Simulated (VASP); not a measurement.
Set up this calculation in VASP 6.6.1, as the native input.

| Quantity | Value |
| --- | --- |
| Task | single point |
| Functional | r2SCAN |
| Potentials or basis | VASP PAW PBE potentials, release 64 (Sr_sv, O) |
| Cutoff | 520 eV |
| k mesh | 12 × 12 × 6 |
| Occupations | gaussian, width 0.01 eV |
| Spin | no spin polarisation |
| Dipole correction | no |
| Further INCAR settings | ALGO = Normal; EDIFF = 1e-06; NBANDS = 24 |

The system is SrO.

```xyz
4
Lattice="4.2700 0.0000 0.0000 -2.1350 3.6980 0.0000 0.0000 0.0000 5.2473" Properties=species:S:1:pos:R:3 pbc="T T T"
Sr    0.0000    2.4653   -0.3280
Sr    2.1350    1.2327    2.2957
O     0.0000    2.4653    2.2957
O     2.1350    1.2327    4.9194
```

This cell differs from its parent crystal: uniaxial z strain +2.0%.

These files were run (other wordings do the same):

POSCAR

```
SrO
1.0
    4.2700309537      0.0000000000      0.0000000000
   -2.1350154768      3.6979552808      0.0000000000
    0.0000000000      0.0000000000      5.2473357537
Sr O
2 2
Direct
    0.3333333333      0.6666666667     -0.0625000000
    0.6666666667      0.3333333333      0.4375000000
    0.3333333333      0.6666666667      0.4375000000
    0.6666666667      0.3333333333      0.9375000000
```

INCAR.step1

```
PREC = Accurate ; ENCUT = 520
ISMEAR = 0 ; SIGMA = 0.01
LREAL = F ; LASPH = T
NELM = 60 ; NBANDS = 24
GGA = PE ; ALGO = Normal
EDIFF = 1E-4 ; LWAVE = T
LCHARG = F
```

INCAR.step2

```
PREC = Accurate ; ENCUT = 520
EDIFF = 1E-6 ; ISMEAR = 0
SIGMA = 0.01 ; LREAL = F
LASPH = T ; NELM = 60
ALGO = Normal ; ISIF = 2
LWAVE = F ; LCHARG = F
METAGGA = R2SCAN ; LMIXTAU = T
NBANDS = 24 ; ISTART = 1
```

KPOINTS

```
Automatic mesh
0
Gamma
  12 12 6
```

Potentials or basis: VASP PAW PBE potentials, release 64 (Sr_sv, O).

Run with:

```bash
$ cat potpaw_PBE.64/Sr_sv/POTCAR potpaw_PBE.64/O/POTCAR > POTCAR
$ cp INCAR.step1 INCAR
$ mpirun -np 1 vasp_std > vasp.out
$ cp INCAR.step2 INCAR
$ mpirun -np 1 vasp_std > vasp.out
```

It gave:

```json
{"Pressure": "-1.0 GPa", "Band gap on the k mesh": "3.02 eV"}
```

Caveat: the cell differs from its parent crystal (uniaxial z strain +2.0%); the structure was generated, so it needn't be the stable form of SrO; the PAW data sets were made with another functional, which shifts forces and pressure a little.

Run time: 2.9 min on 1 thread of Intel(R) Xeon(R) 6975P-C (Granite Rapids), on a shared host, peak memory 0.29 GiB.
